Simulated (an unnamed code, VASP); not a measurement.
# One calculation of AgI, two programs

File INCAR:

```
SYSTEM = AgI
PREC = Accurate
ENCUT = 500
EDIFF = 1E-6
ISMEAR = -1
SIGMA = 0.05
LREAL = .FALSE.
LASPH = .TRUE.
NELM = 120
ALGO = Normal
ISIF = 2
LWAVE = .FALSE.
LCHARG = .TRUE.
GGA = PE
LELF = .TRUE.
LVHAR = .TRUE.
NBANDS = 26
GGA_COMPAT = .FALSE.
```

KPOINTS

```
Automatic mesh
0
G
  7 7 4
  0 0 0
```

POSCAR

```
AgI
1.0
    4.6504016635      0.0000000000      0.0000000000
   -2.3252008318      4.0273659785      0.0000000000
    0.0000000000      0.0000000000      7.6189587167
I Ag
2 2
Direct
    0.3333333333      0.6666666667      0.5000000000
    0.6666666667      0.3333333333      0.0000000000
    0.3333333333      0.6666666667      0.1300000000
    0.6666666667      0.3333333333      0.6300000000
```

input.yaml

```yaml
crystal:
  lattice:
    - [4.6504016635, 0.0, 0.0]
    - [-2.3252008318, 4.0273659785, 0.0]
    - [0.0, 0.0, 7.6189587167]
  atoms:
    - { symbol: I, position: [0.3333333333, 0.6666666667, 0.5] }
    - { symbol: I, position: [0.6666666667, 0.3333333333, 0.0] }
    - { symbol: Ag, position: [0.3333333333, 0.6666666667, 0.13] }
    - { symbol: Ag, position: [0.6666666667, 0.3333333333, 0.63] }
hamiltonian:
  xc: pbe
  pseudopotentials: { kind: paw }
kpoints:
  mp_grid: { grid: [7, 7, 4] }
scf:
  occupations: { method: fermi_dirac, width: 0.05 }
output:
  forces: true
  stress: true
  eigenvalues: true
  write_density: true
  write_potential: true
  elf: true
  volumetric_format: npy
```

Alike in both runs: task single point; functional PBE; k mesh 7 × 7 × 4; occupations fermi-dirac, width 0.05 eV; no spin polarisation.

```csv
,VASP,unnamed code
version,VASP 6.6.1,unnamed code
potentials or method,"VASP PAW PBE potentials, release 64 (I, Ag)",unnamed-code PAW
plane-wave cutoff (eV),500,420
valence electrons in the cell,36,72
```

VASP gave:

```
gap on the k mesh at the Fermi level (eV)                     : 1.38
least direct gap on the mesh (eV)                             : 1.38
pressure (GPa)                                                : 0.5
traceless stress, the component that is largest in VASP (GPa) : 0.30
rms of the force components (eV/Å)                            : 0.040
```

Question: Which values does the unnamed code return?

Answer: gap on the k mesh at the Fermi level (eV): 1.37; least direct gap on the mesh (eV): 1.37; pressure (GPa): 0.6; traceless stress, the component that is largest in VASP (GPa): 0.30; rms of the force components (eV/Å): 0.040.

Atom by atom the forces differ by 0.000 eV/Å (rms over components). The functional is the same, so the differences come from potentials, cutoffs and numerics. VASP's potentials hold 36 valence electrons a cell and the unnamed code's 72, so a difference there can come from the potentials and not from the codes.

Spin-orbit coupling is off throughout. Noted on the unnamed code's run: odd divisions of the mesh miss points on the zone boundary, where band edges often lie, so the gap on the mesh can be too wide.

Cost of the runs:

|  | VASP | unnamed code |
| --- | --- | --- |
| wall time | not given | 12 s |
| run on | 1 core | 2 threads |
| processor | Intel Xeon 8259CL | Intel Xeon at 2.7 GHz |
| launch command | `mpirun -np 1 vasp_std > vasp.out` | `dft run input.yaml --threads 2 --pin off --max-ram 5632MiB --backend cpu --events-out ev --progress --plain --runs-dir out` |

Each run was timed once on a host shared with other jobs, which can slow it. A time includes anything else that the run computed. The unnamed code was a development build.
